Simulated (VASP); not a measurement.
# Ni (Fm-3m) in VASP: notebook

Runs on Ni. Level: PBE. Tasks: single point.

Program: VASP 6.6.1. These are calculated values, not measurements. Logs are shortened: lines on timing, memory, paths and dates and some standing lists are left out, and cuts for length are marked.

## 1. The cell of the first run

The structure is cubic, space group Fm-3m (No. 225). Conventional cell: a = 3.088 Å, b = 3.088 Å, c = 3.088 Å, α = 90.00°, β = 90.00°, γ = 90.00°. Ni (site symmetry m-3m) has 12 Ni at 2.18 Å within 2.9 Å.

## 2. Single point, PBE (volume scaled by 0.68)

The input, INCAR:

```
SYSTEM = Ni
PREC     = Accurate       ! precision mode
ENCUT    = 520            ! plane-wave cutoff, eV
EDIFF    = 1E-6           ! SCF threshold, eV
ISMEAR   = -1             ! smearing method
SIGMA    = 0.05           ! smearing width, eV
LREAL    = .False.        ! projectors in reciprocal space
LASPH    = .True.         ! aspherical terms in the spheres
NELM     = 80             ! most SCF steps
ALGO     = Normal         ! electronic algorithm
ISIF     = 2              ! what is computed and relaxed
LWAVE    = .False.        ! write WAVECAR
LCHARG   = .False.        ! write CHGCAR
GGA      = PE             ! functional
NBANDS   = 11             ! bands
```

The input, KPOINTS:

```
regular mesh
0
Gamma
  21 21 21
  0 0 0
```

The input, POSCAR:

```
Ni
1.0
    0.0000000000      1.5442432965      1.5442432965
    1.5442432965      0.0000000000      1.5442432965
    1.5442432965      1.5442432965      0.0000000000
Ni
1
Direct
    0.0000000000      0.0000000000      0.0000000000
```

Potentials or basis: VASP PAW PBE potentials, release 64 (Ni).

Launch:

```console
> cat potpaw_PBE.64/Ni/POTCAR > POTCAR
> mpirun -np 1 vasp_std > vasp.out
```

OUTCAR:

```text
SYSTEM = Ni
   PREC = Accurate
   ENCUT = 520
   EDIFF = 1E-6
   ISMEAR = -1
   LREAL = .False.
   LASPH = .True.
   NELM = 80
   ISIF = 2
   GGA = PE

 ion  position               nearest neighbor table
   1  0.000  0.000  0.000-

  LATTYP: Found a face centered cubic cell.
 ALAT       =     3.0884865930

  Lattice vectors:

 A1 = (   0.0000000000,   1.5442432965,   1.5442432965)
 A2 = (   1.5442432965,   0.0000000000,   1.5442432965)
 A3 = (   1.5442432965,   1.5442432965,   0.0000000000)

Analysis of symmetry for initial positions (statically):
=====================================================================
 Subroutine PRICEL returns:
 Original cell was already a primitive cell.

 Routine SETGRP: Setting up the symmetry group for a
 face centered cubic supercell.

 Subroutine GETGRP returns: Found 48 space group operations
[... 9 lines left out ...]

 Routine SETGRP: Setting up the symmetry group for a
 face centered cubic supercell.

 Subroutine GETGRP returns: Found 48 space group operations
[... 11 lines left out ...]
                                     Primitive cell

  volume of cell :       7.3651

  direct lattice vectors                    reciprocal lattice vectors
     0.000000000  1.544243296  1.544243296    -0.323783177  0.323783177  0.323783177
     1.544243296  0.000000000  1.544243296     0.323783177 -0.323783177  0.323783177
     1.544243296  1.544243296  0.000000000     0.323783177  0.323783177 -0.323783177

  length of vectors
     2.183889814  2.183889814  2.183889814     0.560808913  0.560808913  0.560808913

  position of ions in fractional coordinates (direct lattice)
     0.000000000  0.000000000  0.000000000

  ion indices of the primitive-cell ions
   primitive index   ion index
                 1           1

----------------------------------------------------------------------------------------

 KPOINTS: regular mesh

Automatic generation of k-mesh.
 Grid dimensions read from file:
 generate k-points for:   21   21   21

 Generating k-lattice:

  Cartesian coordinates                     Fractional coordinates (reciprocal lattice)
    -0.015418247  0.015418247  0.015418247     0.047619048  0.000000000  0.000000000
     0.015418247 -0.015418247  0.015418247     0.000000000  0.047619048  0.000000000
     0.015418247  0.015418247 -0.015418247     0.000000000  0.000000000  0.047619048

  Length of vectors
     0.026705186  0.026705186  0.026705186

  Shift w.r.t. Gamma in fractional coordinates (k-lattice)
[... 45 lines left out ...]
   ICHARG =      2    charge: 1-file 2-atom 10-const
   ISPIN  =      1    spin polarized calculation?
   LNONCOLLINEAR =      F non collinear calculations
   LSORBIT =      F    spin-orbit coupling
   LASPH  =      T    aspherical Exc in radial PAW
   ENCUT  =  520.0 eV  38.22 Ry    6.18 a.u.   4.06  4.06  4.06*2*pi/ulx,y,z
   NELM   =     80;   NELMIN=  2; NELMDL= -5     # of ELM steps
   EDIFF  = 0.1E-05   stopping-criterion for ELM
   LREAL  =      F    real-space projection
   EDIFFG = 0.1E-04   stopping-criterion for IOM
   NSW    =      0    number of steps for IOM
   IBRION =     -1    ionic relax: 0-MD 1-quasi-New 2-CG
   NFREE  =      0    steps in history (QN), initial steepest desc. (CG)
   ISIF   =      2    stress and relaxation
   ISYM   =      2    0-nonsym 1-usesym 2-fastsym
   POTIM  = 0.5000    time-step for ionic-motion
   TEBEG  =    0.0;   TEEND  =   0.0 temperature during run
   PSTRESS=    0.0 pullay stress
   NELECT =      10.0000    total number of electrons
   NUPDOWN=      -1.0000    fix difference up-down
   EMIN   =  10.00;   EMAX   =-10.00  energy-range for DOS
[... 5 lines left out ...]
     AMIX     =   0.40;   BMIX     =  1.00
     AMIX_MAG =   1.60;   BMIX_MAG =  1.00
  volume/ion in A,a.u.               =       7.37        49.70
  Fermi-wavevector in a.u.,A,eV,Ry     =   1.812797  3.425689 44.711900  3.286232
  Thomas-Fermi vector in A             =   2.870969
   LORBIT       =      0    0 simple, 1 ext, 2 COOP (PROOUT), +10 PAW based schemes
   GGA     = PE    functional components
   LHFCALC =     F    Hartree Fock is set to
   AEXX    =    0.0000 exact exchange contribution
   IVDW    =     0    specifies the selected vdW correction
   LEPSILON=     F    determine dielectric tensor
   LRPA    =     F    only Hartree local field effects (RPA)
 non-spin polarized calculation
  energy-cutoff  :      520.00
  volume of cell :        7.37
 maximum number of plane-waves:       205
   NGX =  9   NGY =  9   NGZ =  9

 number of electron      10.0000000 magnetization

 number of electron       9.9999998 magnetization

 Free energy of the ion-electron system (eV)
  ---------------------------------------------------
  ext. energy  EPLUGINS =         0.00000000
  ---------------------------------------------------
  free energy    TOTEN  =        -3.96744985 eV

  energy without entropy =       -3.94919056  energy(sigma->0) =       -3.95832020

 E-fermi :  16.1426     XC(G=0): -15.7277

 val. band max:       16.1351177811   @ k =   0.4762   0.3333   0.0476
 cond. band min:      16.1439173235   @ k =  -0.4762   0.1905   0.0000
 fundamental gap:      0.0087995424
 Fermi energy:        16.1426239152

 k-point     1 :       0.0000    0.0000    0.0000
  band No.  band energies     occupation
      1       4.1806      2.00000
      2      12.8231      2.00000
      3      12.8231      2.00000
      4      12.8231      2.00000
      5      14.7995      2.00000
      6      14.7995      2.00000
      7      43.0163      0.00000
      8      50.1649      0.00000
      9      50.1649      0.00000
     10      50.1649      0.00000
     11      55.8448      0.00000
[... 309 lines left out ...]
 k-point    24 :      -0.3810    0.0476    0.0000
  band No.  band energies     occupation
      1       8.8241      2.00000
      2      12.7629      2.00000
      3      12.8656      2.00000
      4      13.5986      2.00000
      5      15.7096      1.99965
      6      16.2827      0.11443
      7      28.0276      0.00000
      8      41.5163      0.00000
      9      46.9147      0.00000
     10      49.5113      0.00000
     11      51.6893      0.00000

 [... further k-points ...]
[... 5 lines left out ...]
  --------------------------------------------------------------------------------------
  -------------------------------------------------------------------------------------
  Total        9.0160321      9.0160321      9.0160321      0.0000000     -0.0000000     -0.0000000
  in kB     1961.3218329   1961.3218329   1961.3218329      0.0000000     -0.0000000     -0.0000000
  external PRESSURE =    1961.3218329 kB  Pullay stress =       0.0000000 kB

 VOLUME and BASIS-vectors are now :
 -----------------------------------------------------------------------------
  energy-cutoff  :      520.00
  volume of cell :        7.37
      direct lattice vectors                 reciprocal lattice vectors
     0.000000000  1.544243296  1.544243296    -0.323783177  0.323783177  0.323783177
     1.544243296  0.000000000  1.544243296     0.323783177 -0.323783177  0.323783177
     1.544243296  1.544243296  0.000000000     0.323783177  0.323783177 -0.323783177

 POSITION                                       TOTAL-FORCE (eV/Angst)
 -----------------------------------------------------------------------------------
      0.00000      0.00000      0.00000         0.000000     -0.000000      0.000000
 -----------------------------------------------------------------------------------
    total drift:                                0.000000      0.000000      0.000000

  FREE ENERGIE OF THE ION-ELECTRON SYSTEM (eV)
  ---------------------------------------------------
  free  energy   TOTEN  =        -3.9674498460 eV

  energy  without entropy=       -3.9491905634  energy(sigma->0) =       -3.95832020
```

OSZICAR:

```text
N       E                     dE             d eps       ncg     rms          rms(c)
DAV:   1     0.294518082407E+02    0.29452E+02   -0.48915E+03  6635   0.136E+03
DAV:   2    -0.401637532749E+01   -0.33468E+02   -0.31922E+02  6604   0.184E+02
DAV:   3    -0.482675217356E+01   -0.81038E+00   -0.80329E+00  7099   0.316E+01
DAV:   4    -0.483207469654E+01   -0.53225E-02   -0.53209E-02  7071   0.238E+00
DAV:   5    -0.483215323214E+01   -0.78536E-04   -0.78534E-04  7416   0.267E-01    0.173E+01
DAV:   6    -0.408341534592E+01    0.74874E+00   -0.54484E+00  7880   0.370E+01    0.654E+00
DAV:   7    -0.399916406872E+01    0.84251E-01   -0.33294E-01  7408   0.942E+00    0.427E+00
DAV:   8    -0.396761289988E+01    0.31551E-01   -0.31629E-02  8786   0.166E+00    0.333E-01
DAV:   9    -0.396743205342E+01    0.18085E-03   -0.39420E-04  7450   0.262E-01    0.834E-02
DAV:  10    -0.396745197506E+01   -0.19922E-04   -0.13395E-05  8943   0.373E-02    0.145E-02
DAV:  11    -0.396744962430E+01    0.23508E-05   -0.49527E-07  4783   0.681E-03    0.317E-03
DAV:  12    -0.396744984601E+01   -0.22170E-06   -0.56062E-08  3722   0.190E-03
   1 F= -.39674498E+01 E0= -.39583202E+01  d E =-.182593E-01
```

stdout:

```text
POSCAR found type information on POSCAR Ni
 POSCAR found :  1 types and       1 ions
 scaLAPACK will be used
 LDA part: xc-table for (Slater+PW92), standard interpolation
 POSCAR, INCAR and KPOINTS ok, starting setup
 FFT: planning ... GRIDC
 FFT: planning ... GRID_SOFT
 FFT: planning ... GRID
 WAVECAR not read
 entering main loop
```

Wall time 33 s (1 thread of AMD EPYC 7R43 (Zen 3), shared host); peak memory 0.1 GiB.

What came out:

- Free energy: -3.9674 eV
- Pressure: 196.1 GPa
- Band gap on the k mesh: zero (band 5 reaches 16.45 eV, above the bottom of band 6 at 14.70 eV)

Levels at points of the mesh, in eV from the Fermi level:
```tsv
k point	band 2	band 3	band 4	band 5	band 6	band 7	band 8	band 9
(0.00, 0.00, 0.00)	-3.32	-3.32	-3.32	-1.34	-1.34	26.87	34.02	34.02
```

Caveat: the run has no spin polarisation.

## 3. Single point, PBE (volume scaled by 0.76)

The input, INCAR:

```
SYSTEM = Ni
ALGO = Normal
EDIFF = 1E-7
ENCUT = 520
GGA = PE
ISIF = 2
ISMEAR = -1
LASPH = .TRUE.
LCHARG = .FALSE.
LREAL = .FALSE.
LWAVE = .FALSE.
NBANDS = 11
NELM = 60
PREC = Accurate
SIGMA = 0.05
```

The input, KPOINTS:

```
k-points
0
G
  21 21 21
  0 0 0
```

The input, POSCAR:

```
Ni
1.0
    0.0000000000      1.6025710188      1.6025710188
    1.6025710188      0.0000000000      1.6025710188
    1.6025710188      1.6025710188      0.0000000000
Ni
1
Direct
    0.0000000000      0.0000000000      0.0000000000
```

Potentials or basis: VASP PAW PBE potentials, release 64 (Ni).

Launch:

```console
> cat potpaw_PBE.64/Ni/POTCAR > POTCAR
> mpirun -np 1 vasp_std > vasp.out
```

It took 49 s on 1 thread of AMD EPYC 7R43 (Zen 3), shared host; peak memory 0.1 GiB.

The run converged. Its results:

```yaml
Free_energy: -4.7651 eV
Pressure: 106.7 GPa
Band_gap_on_the_k_mesh: zero (band 5 reaches 14.11 eV, above the bottom of band 6 at 12.64 eV)
```

Levels at points of the mesh, in eV from the Fermi level:
| k point | band 1 | band 2 | band 3 | band 4 | band 5 | band 6 | band 7 | band 8 | band 9 | band 10 |
| --- | --- | --- | --- | --- | --- | --- | --- | --- | --- | --- |
| (0.00, 0.00, 0.00) | -11.01 | -2.81 | -2.81 | -2.81 | -1.14 | -1.14 | 26.08 | 32.26 | 32.26 | 32.26 |

Caveat: the run has no spin polarisation.

## 4. Single point, PBE (volume scaled by 0.76)

The input, INCAR:

```
ALGO     = Normal         # electronic algorithm
EDIFF    = 1E-7           # SCF threshold, eV
ENCUT    = 520            # plane-wave cutoff, eV
GGA      = PE             # functional
ISIF     = 2              # what is computed and relaxed
ISMEAR   = -1             # smearing method
LASPH    = True           # aspherical terms in the spheres
LCHARG   = False          # write CHGCAR
LREAL    = False          # projectors in reciprocal space
LWAVE    = False          # write WAVECAR
NBANDS   = 11             # bands
NELM     = 60             # most SCF steps
PREC     = Accurate       # precision mode
SIGMA    = 0.05           # smearing width, eV
```

The input, KPOINTS:

```
k-points
0
Gamma
  21 21 21
```

POSCAR is that of step 3.

Launch:

```console
> cat potpaw_PBE.64/Ni/POTCAR > POTCAR
> mpirun -np 1 vasp_std > vasp.out
```

It took 56 s on 1 thread of AMD EPYC 7R43 (Zen 3), shared host; peak memory 0.1 GiB.

It converged, with:

```yaml
Free_energy: -4.7651 eV
Pressure: 106.7 GPa
Band_gap_on_the_k_mesh: zero (band 5 reaches 14.11 eV, above the bottom of band 6 at 12.64 eV)
```

Levels at points of the mesh, in eV from the Fermi level:
```csv
k point,band 1,band 2,band 3,band 4,band 5,band 6,band 7,band 8,band 9,band 10
"(0.00, 0.00, 0.00)",-11.01,-2.81,-2.81,-2.81,-1.14,-1.14,26.08,32.26,32.26,32.26
```

Caveat: the run has no spin polarisation.

## 5. Single point, PBE (volume scaled by 0.84)

The input, INCAR:

```
  ALGO = Normal
  EDIFF = 1E-7
  ENCUT = 520
  GGA = PE
  ISIF = 2
  ISMEAR = -1
  LASPH = True
  LCHARG = False
  LREAL = False
  LWAVE = False
  NBANDS = 11
  NELM = 60
  PREC = Accurate
  SIGMA = 0.05
```

KPOINTS is that of step 4.

The input, POSCAR:

```
Ni
1.0
    0.0000000000      1.6569364400      1.6569364400
    1.6569364400      0.0000000000      1.6569364400
    1.6569364400      1.6569364400      0.0000000000
Ni
1
Direct
    0.0000000000      0.0000000000      0.0000000000
```

Potentials or basis: VASP PAW PBE potentials, release 64 (Ni).

Launch:

```console
> cat potpaw_PBE.64/Ni/POTCAR > POTCAR
> mpirun -np 1 vasp_std > vasp.out
```

OUTCAR:

```text
EDIFF = 1E-7
   ENCUT = 520
   GGA = PE
   ISIF = 2
   ISMEAR = -1
   LASPH = True
   LREAL = False
   NELM = 60
   PREC = Accurate

 ion  position               nearest neighbor table
   1  0.000  0.000  0.000-

  LATTYP: Found a face centered cubic cell.
 ALAT       =     3.3138728800

  Lattice vectors:

 A1 = (   0.0000000000,   1.6569364400,   1.6569364400)
 A2 = (   1.6569364400,   0.0000000000,   1.6569364400)
 A3 = (   1.6569364400,   1.6569364400,   0.0000000000)

[... 512 lines left out ...]
     10      41.0498      0.00000
     11      43.2272      0.00000

 [... further k-points ...]

------------------------ aborting loop because EDIFF is reached ----------------------------------------

  FORCE on cell =-STRESS in cart. coord.  units (eV):
  Direction    XX          YY          ZZ          XY          YZ          ZX
  --------------------------------------------------------------------------------------
  -------------------------------------------------------------------------------------
  Total        3.0191612      3.0191612      3.0191612     -0.0000000     -0.0000000     -0.0000000
  in kB      531.6787910    531.6787910    531.6787910     -0.0000000     -0.0000000     -0.0000000
  external PRESSURE =     531.6787910 kB  Pullay stress =       0.0000000 kB

 VOLUME and BASIS-vectors are now :
 -----------------------------------------------------------------------------
  energy-cutoff  :      520.00
  volume of cell :        9.10
      direct lattice vectors                 reciprocal lattice vectors
     0.000000000  1.656936440  1.656936440    -0.301761726  0.301761726  0.301761726
     1.656936440  0.000000000  1.656936440     0.301761726 -0.301761726  0.301761726
     1.656936440  1.656936440  0.000000000     0.301761726  0.301761726 -0.301761726

 POSITION                                       TOTAL-FORCE (eV/Angst)
 -----------------------------------------------------------------------------------
      0.00000      0.00000      0.00000        -0.000000     -0.000000      0.000000
 -----------------------------------------------------------------------------------
    total drift:                                0.000000     -0.000000      0.000000

  FREE ENERGIE OF THE ION-ELECTRON SYSTEM (eV)
  ---------------------------------------------------
  free  energy   TOTEN  =        -5.1854396246 eV

  energy  without entropy=       -5.1615943898  energy(sigma->0) =       -5.17351701
```

stdout:

```text
POSCAR found type information on POSCAR Ni
 POSCAR found :  1 types and       1 ions
 scaLAPACK will be used
 LDA part: xc-table for (Slater+PW92), standard interpolation
 POSCAR, INCAR and KPOINTS ok, starting setup
 FFT: planning ... GRIDC
 FFT: planning ... GRID_SOFT
 FFT: planning ... GRID
 WAVECAR not read
 entering main loop
```

Wall time 63 s (1 thread of AMD EPYC 7R43 (Zen 3), shared host); peak memory 0.1 GiB.

What came out:

| Item | Value |
| --- | --- |
| Free energy | -5.1854 eV |
| Pressure | 53.2 GPa |
| Band gap on the k mesh | zero (band 5 reaches 12.23 eV, above the bottom of band 6 at 10.97 eV) |

Caveat: the run has no spin polarisation.

## 6. Single point, PBE (volume scaled by 0.92)

The input, INCAR:

```
ALGO     = Normal         # electronic algorithm
EDIFF    = 1E-6           # SCF threshold, eV
ENCUT    = 520            # plane-wave cutoff, eV
GGA      = PE             # functional
ISIF     = 2              # what is computed and relaxed
ISMEAR   = -1             # smearing method
LASPH    = T              # aspherical terms in the spheres
LCHARG   = F              # write CHGCAR
LREAL    = F              # projectors in reciprocal space
LWAVE    = F              # write WAVECAR
NBANDS   = 11             # bands
NELM     = 80             # most SCF steps
PREC     = Accurate       # precision mode
SIGMA    = 0.05           # smearing width, eV
```

KPOINTS is that of step 5.

The input, POSCAR:

```
Ni
1.0
    0.0000000000      1.7079508272      1.7079508272
    1.7079508272      0.0000000000      1.7079508272
    1.7079508272      1.7079508272      0.0000000000
Ni
1
Direct
    0.0000000000      0.0000000000      0.0000000000
```

Potentials or basis: VASP PAW PBE potentials, release 64 (Ni).

Launch:

```console
> cat potpaw_PBE.64/Ni/POTCAR > POTCAR
> mpirun -np 1 vasp_std > vasp.out
```

Wall time 45 s (1 thread of AMD EPYC 7R43 (Zen 3), shared host); peak memory 0.11 GiB.

Results (log left out):

| Item | Value |
| --- | --- |
| Free energy | -5.3771 eV |
| Pressure | 20.4 GPa |
| Band gap on the k mesh | zero (band 5 reaches 10.70 eV, above the bottom of band 6 at 9.60 eV) |

Levels at points of the mesh, in eV from the Fermi level:
| k point | band 1 | band 2 | band 3 | band 4 | band 5 | band 6 | band 7 | band 8 | band 9 | band 10 |
| --- | --- | --- | --- | --- | --- | --- | --- | --- | --- | --- |
| (0.00, 0.00, 0.00) | -9.49 | -2.11 | -2.11 | -2.11 | -0.86 | -0.86 | 24.56 | 29.18 | 29.18 | 29.18 |

Caveat: the run has no spin polarisation.

## 7. Summary

| cell | gap on the mesh (eV) | pressure (GPa) |
| --- | --- | --- |
| a = 2.184 Å, angles 60.0°, 1 atom | none | 196.1 |
| a = 2.266 Å, angles 60.0°, 1 atom | none | 106.7 |
| a = 2.343 Å, angles 60.0°, 1 atom | none | 53.2 |
| a = 2.415 Å, angles 60.0°, 1 atom | none | 20.4 |

Alike in all rows: task single point; level PBE; potentials or basis VASP PAW PBE potentials, release 64 (Ni); no spin polarisation; k mesh 21 × 21 × 21; cutoff (eV) 520; smearing fermi-dirac 0.05 eV.

Caveats: the run has no spin polarisation.

Absolute energies hang on the potentials; compare differences alone.
